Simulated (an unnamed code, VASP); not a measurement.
# Two plane-wave programs on LiMgBN2

```
Li Mg B N
1.0
    -1.86530    1.86530    4.35509
     1.86530   -1.86530    4.35509
     1.86530    1.86530   -4.35509
Li Mg B N
1 1 1 2
Direct
  0.25000 0.75000 0.50000
  0.75000 0.25000 0.50000
  0.50000 0.50000 0.00000
  0.65123 0.65123 0.00000
  0.34877 0.34877 0.00000
```

Alike in both runs: task single point; functional PBE; k mesh 8 × 8 × 8; no spin polarisation.

|  | VASP | unnamed code |
| --- | --- | --- |
| version | VASP 6.6.1 | unnamed code |
| potentials or method | VASP PAW PBE potentials, release 64 (Li_sv, Mg, B, N) | plane waves, PAW |
| plane-wave cutoff (eV) | 520 | 420 |
| occupations | gaussian, width 0.01 eV | fixed |
| valence electrons in the cell | 18 | 26 |

```csv
,VASP,unnamed code,unnamed code less VASP
gap on the k mesh at the Fermi level (eV),2.78,2.79,+0.006
rms of the force components (eV/Å),0.399,0.404,+0.0052
```

Atom by atom the forces differ by 0.005 eV/Å (rms over components). VASP's potentials hold 18 valence electrons a cell and the unnamed code's 26, so a difference there can come from the potentials and not from the codes.

Noted on VASP's run: the cutoff is under 1.25 times that of the potentials, so the pressure is a little rough.

Time and hardware:

- unnamed code: 3 s of wall time on 2 threads of an Arm Neoverse V2, started by `dft run input.yaml --threads 2 --pin off --max-ram 3686MiB --backend cpu --events-out ev --progress --plain --runs-dir out`.

Each time is that of a single run on a host shared with other jobs, which can slow it. A time includes anything else that the run computed. The unnamed code was a development build.
